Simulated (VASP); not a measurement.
# CsCl (Pm-3m) in VASP: a series of runs, part 3 of 3

VASP 6.6.1. Earlier steps stand in the parts before.

## Step 5: Elastic constants, PBEsol

This run uses another cell than the first one, of 29.07 Å³/atom.

File INCAR:

```
SYSTEM = CsCl
PREC = Accurate
ENCUT = 500
EDIFF = 1E-8
ISMEAR = 0
SIGMA = 0.01
LREAL = .FALSE.
LASPH = .TRUE.
NELM = 120
ALGO = Normal
ISIF = 3
LWAVE = .FALSE.
LCHARG = .TRUE.
GGA = PS
IBRION = 6
NFREE = 2
POTIM = 0.015
NSW = 1
GGA_COMPAT = .FALSE.
```

File KPOINTS:

```
regular mesh
0
G
  6 6 6
  0 0 0
```

File POSCAR:

```
CsCl
1.0
    3.8740076036      0.0000000000      0.0000000000
    0.0000000000      3.8740076036      0.0000000000
    0.0000000000      0.0000000000      3.8740076036
Cs Cl
1 1
Direct
    0.0000000000      0.0000000000      0.0000000000
    0.5000000000      0.5000000000      0.5000000000
```

Potentials or basis: VASP PAW PBE potentials, release 64 (Cs_sv, Cl).

Run with:

```console
$ cat potpaw_PBE.64/Cs_sv/POTCAR potpaw_PBE.64/Cl/POTCAR > POTCAR
$ mpirun -np 1 vasp_std > vasp.out
```

OUTCAR:

```text
SYSTEM = CsCl
   PREC = Accurate
   ENCUT = 500
   EDIFF = 1E-8
   ISMEAR = 0
   LREAL = .FALSE.
   LASPH = .TRUE.
   NELM = 120
   ISIF = 3
   GGA = PS
   IBRION = 6
   NFREE = 2
   POTIM = 0.015
   NSW = 1

 ion  position               nearest neighbor table
   1  0.000  0.000  0.000-
   2  0.500  0.500  0.500-

  LATTYP: Found a simple cubic cell.
 ALAT       =     3.8740076036

  Lattice vectors:

 A1 = (   3.8740076036,   0.0000000000,   0.0000000000)
 A2 = (   0.0000000000,   3.8740076036,   0.0000000000)
 A3 = (   0.0000000000,   0.0000000000,   3.8740076036)

[... 777 lines left out ...]
          X           Y           Z          XY          YZ          ZX
  --------------------------------------------------------------------------------
  x     0.00000     0.00000     0.00000     0.00000     0.00000     0.00000
  y     0.00000     0.00000     0.00000     0.00000     0.00000     0.00000
  z     0.00000     0.00000     0.00000     0.00000     0.00000     0.00000

 INTERNAL STRAIN TENSOR FOR ION    2 for displacements in x,y,z  (eV/Angst):
          X           Y           Z          XY          YZ          ZX
  --------------------------------------------------------------------------------
  x     0.00000     0.00000     0.00000     0.00000     0.00000     0.00000
  y     0.00000     0.00000     0.00000     0.00000     0.00000     0.00000
  z     0.00000     0.00000     0.00000     0.00000     0.00000     0.00000

 Eigenvectors and eigenvalues of the dynamical matrix
 ----------------------------------------------------

   1 f  =    4.190318 THz    26.328546 2PiTHz  139.773972 cm-1    17.329756 meV
             X         Y         Z           dx          dy          dz
      0.000000  0.000000  0.000000    -0.000000    0.458133   -0.000000
      1.937004  1.937004  1.937004    -0.000000   -0.888883    0.000000
[... 21 lines left out ...]
   6 f/i=    0.003605 THz     0.022651 2PiTHz    0.120248 cm-1     0.014909 meV
             X         Y         Z           dx          dy          dz
      0.000000  0.000000  0.000000    -0.000000   -0.000000   -0.888883
      1.937004  1.937004  1.937004    -0.000000    0.000000   -0.458133

--------------------------------------------------------------------------------------------------------

 ELASTIC MODULI CONTR FROM IONIC RELAXATION (kBar)
 Direction    XX          YY          ZZ          XY          YZ          ZX
 --------------------------------------------------------------------------------
 XX           0.0000      0.0000      0.0000      0.0000      0.0000      0.0000
 YY           0.0000      0.0000      0.0000      0.0000      0.0000      0.0000
 ZZ           0.0000      0.0000      0.0000      0.0000      0.0000      0.0000
 XY           0.0000      0.0000      0.0000      0.0000      0.0000      0.0000
 YZ           0.0000      0.0000      0.0000      0.0000      0.0000      0.0000
 ZX           0.0000      0.0000      0.0000      0.0000      0.0000      0.0000
 --------------------------------------------------------------------------------

 TOTAL ELASTIC MODULI (kBar)
 Direction    XX          YY          ZZ          XY          YZ          ZX
 --------------------------------------------------------------------------------
 XX         561.0503    237.6403    237.6403     -0.0000      0.0000     -0.0000
 YY         237.6403    561.0503    237.6403      0.0000     -0.0000      0.0000
 ZZ         237.6403    237.6403    561.0503      0.0000      0.0000      0.0000
 XY          -0.0000      0.0000      0.0000    229.6630      0.0000      0.0000
 YZ           0.0000     -0.0000      0.0000      0.0000    229.6630      0.0000
 ZX          -0.0000      0.0000      0.0000      0.0000      0.0000    229.6630
 --------------------------------------------------------------------------------
```

OSZICAR:

```text
N       E                     dE             d eps       ncg     rms          rms(c)
DAV:   1     0.899249403760E+02    0.89925E+02   -0.68527E+03   480   0.112E+03
DAV:   2    -0.150140106662E+01   -0.91426E+02   -0.83719E+02   732   0.191E+02
DAV:   3    -0.701203538847E+01   -0.55106E+01   -0.54926E+01   612   0.526E+01
DAV:   4    -0.706006000263E+01   -0.48025E-01   -0.48010E-01   556   0.596E+00
[... 209 lines left out ...]
DAV:   7    -0.673889915818E+01    0.22633E-05   -0.20563E-05  1112   0.269E-02    0.167E-02
DAV:   8    -0.673889918021E+01   -0.22029E-07   -0.17135E-06  1048   0.832E-03    0.155E-02
DAV:   9    -0.673889907712E+01    0.10308E-06   -0.10773E-07  1156   0.209E-03    0.107E-02
DAV:  10    -0.673889902147E+01    0.55650E-07   -0.10206E-07  1040   0.193E-03    0.580E-03
DAV:  11    -0.673889901691E+01    0.45641E-08   -0.10270E-08   808   0.649E-04
  17 F= -.67388990E+01 E0= -.67388990E+01  d E =-.231785E-35
```

Wall time 6.8 min (1 thread of Oxide Virtual Turin-like, shared host); peak memory 0.2 GiB.

Results:

```
Elastic constants C11, C12, C44                         : 60, 28, 23 GPa
Voigt bulk modulus                                      : 39 GPa
Highest phonon frequency at Γ, LO-TO splitting left out : 140 cm⁻¹
```

Phonon frequencies in cm⁻¹ (negative: imaginary):
```csv
q point,frequencies
"(0.000, 0.000, 0.000)",0 0 0 140 140 140
```

Elastic tensor in Voigt notation (GPa, in the Cartesian axes of the cell as first typed):
```
60 28 28  0  0  0
28 60 28  0  0  0
28 28 60  0  0  0
 0  0  0 23  0  0
 0  0  0  0 23  0
 0  0  0  0  0 23
```

Clamped-ion elastic tensor (GPa):
```
60 28 28  0  0  0
28 60 28  0  0  0
28 28 60  0  0  0
 0  0  0 23  0  0
 0  0  0  0 23  0
 0  0  0  0  0 23
```

On the elastic constants: the cell is under a pressure of 4.1 GPa, the mean of the first three numbers on OUTCAR's first "in kB" line. With IBRION = 6, VASP's tables follow a convention in which the nine constants of the upper-left block (C11, C12, …, C33) lack the cell's pressure, while stability, moduli and sound speeds follow from the slopes of stress against strain, which include it. So 4.1 GPa was added to those nine, and the others, such as C44, are unchanged. That makes C11 60 GPa in place of 56, and the Voigt bulk modulus 39 GPa in place of 35. The table in the OUTCAR excerpt is as VASP printed it.

Caveat: the cell is under stress, which shifts elastic constants; the PAW data sets were made with another functional, which shifts forces and pressure a little; spin-orbit coupling is left out, which moves the levels of the heavy elements.

## Step 6: Elastic constants, PBEsol

This run uses another cell than the first one, of 30.88 Å³/atom.

File INCAR:

```
SYSTEM = CsCl
ALGO = Normal ; EDIFF = 1E-8
ENCUT = 500 ; GGA = PS
GGA_COMPAT = .FALSE. ; IBRION = 6
ISIF = 3 ; ISMEAR = 0
LASPH = .TRUE. ; LCHARG = .FALSE.
LREAL = .FALSE. ; LWAVE = .FALSE.
NELM = 120 ; NFREE = 2
NSW = 1 ; POTIM = 0.015
PREC = Accurate ; SIGMA = 0.01
```

File KPOINTS:

```
k-points
0
G
  6 6 6
  0 0 0
```

File POSCAR:

```
CsCl
1.0
    3.9529296348      0.0000000000      0.0000000000
    0.0000000000      3.9529296348      0.0000000000
    0.0000000000      0.0000000000      3.9529296348
Cs Cl
1 1
Direct
    0.0000000000      0.0000000000      0.0000000000
    0.5000000000      0.5000000000      0.5000000000
```

Potentials or basis: VASP PAW PBE potentials, release 64 (Cs_sv, Cl).

Run with:

```console
$ cat potpaw_PBE.64/Cs_sv/POTCAR potpaw_PBE.64/Cl/POTCAR > POTCAR
$ mpirun -np 1 vasp_std > vasp.out
```

Run time: 8.7 min. Hardware: 1 thread of Oxide Virtual Turin-like, shared host; peak memory 0.21 GiB.

It converged, with:

```
Elastic constants C11, C12, C44                         : 50, 19, 16 GPa
Voigt bulk modulus                                      : 29 GPa
Highest phonon frequency at Γ, LO-TO splitting left out : 120 cm⁻¹
```

Phonon frequencies in cm⁻¹ (negative: imaginary):
| q point | frequencies |
| --- | --- |
| (0.000, 0.000, 0.000) | 0 0 0 120 120 120 |

Elastic tensor in Voigt notation (GPa, in the Cartesian axes of the cell as first typed):
```
50 19 19  0  0  0
19 50 19  0  0  0
19 19 50  0  0  0
 0  0  0 16  0  0
 0  0  0  0 16  0
 0  0  0  0  0 16
```

Clamped-ion elastic tensor (GPa):
```
50 19 19  0  0  0
19 50 19  0  0  0
19 19 50  0  0  0
 0  0  0 16  0  0
 0  0  0  0 16  0
 0  0  0  0  0 16
```

On the elastic constants: here the cell is under a pressure of 2.1 GPa, so 2.1 GPa was added to the nine constants of the upper-left block (C11, C12, …, C33). That makes C11 50 GPa in place of 48, and the Voigt bulk modulus 29 GPa in place of 27.

Caveat: the cell is under stress, which shifts elastic constants; the PAW data sets were made with another functional, which shifts forces and pressure a little; spin-orbit coupling is left out, which moves the levels of the heavy elements.

## Step 7: Elastic constants, PBEsol

This run uses another cell than the first one, of 32.03 Å³/atom.

File INCAR:

```
PREC = Accurate
ENCUT = 500
EDIFF = 1E-8
ISMEAR = 0
SIGMA = 0.01
LREAL = False
LASPH = True
NELM = 120
ALGO = Normal
ISIF = 3
LWAVE = False
LCHARG = True
GGA = PS
IBRION = 6
NFREE = 2
POTIM = 0.015
NSW = 1
GGA_COMPAT = False
```

File KPOINTS:

```
Automatic mesh
0
Gamma
  6 6 6
```

File POSCAR:

```
CsCl
1.0
    4.0013778031      0.0000000000      0.0000000000
    0.0000000000      4.0013778031      0.0000000000
    0.0000000000      0.0000000000      4.0013778031
Cs Cl
1 1
Direct
    0.0000000000      0.0000000000      0.0000000000
    0.5000000000      0.5000000000      0.5000000000
```

Run with:

```console
$ cat potpaw_PBE.64/Cs_sv/POTCAR potpaw_PBE.64/Cl/POTCAR > POTCAR
$ mpirun -np 1 vasp_std > vasp.out
```

It took 9.4 min on 1 thread of Oxide Virtual Turin-like, shared host; peak memory 0.22 GiB.

The run converged. Its results:

* Elastic constants C11, C12, C44: 44, 14, 13 GPa
* Voigt bulk modulus: 24 GPa
* Highest phonon frequency at Γ, LO-TO splitting left out: 109 cm⁻¹

Phonon frequencies in cm⁻¹ (negative: imaginary):
| q point | frequencies |
| --- | --- |
| (0.000, 0.000, 0.000) | 0 0 0 109 109 109 |

Elastic tensor in Voigt notation (GPa, in the Cartesian axes of the cell as first typed):
```
44 14 14  0  0  0
14 44 14  0  0  0
14 14 44  0  0  0
 0  0  0 13  0  0
 0  0  0  0 13  0
 0  0  0  0  0 13
```

Clamped-ion elastic tensor (GPa):
```
44 14 14  0  0  0
14 44 14  0  0  0
14 14 44  0  0  0
 0  0  0 13  0  0
 0  0  0  0 13  0
 0  0  0  0  0 13
```

On the elastic constants: here the cell is under a pressure of 1.1 GPa, so 1.1 GPa was added to the nine constants of the upper-left block (C11, C12, …, C33). That makes C11 44 GPa in place of 43, and the Voigt bulk modulus 24 GPa in place of 23.

Caveat: the cell is under stress, which shifts elastic constants; the PAW data sets were made with another functional, which shifts forces and pressure a little; spin-orbit coupling is left out, which moves the levels of the heavy elements.
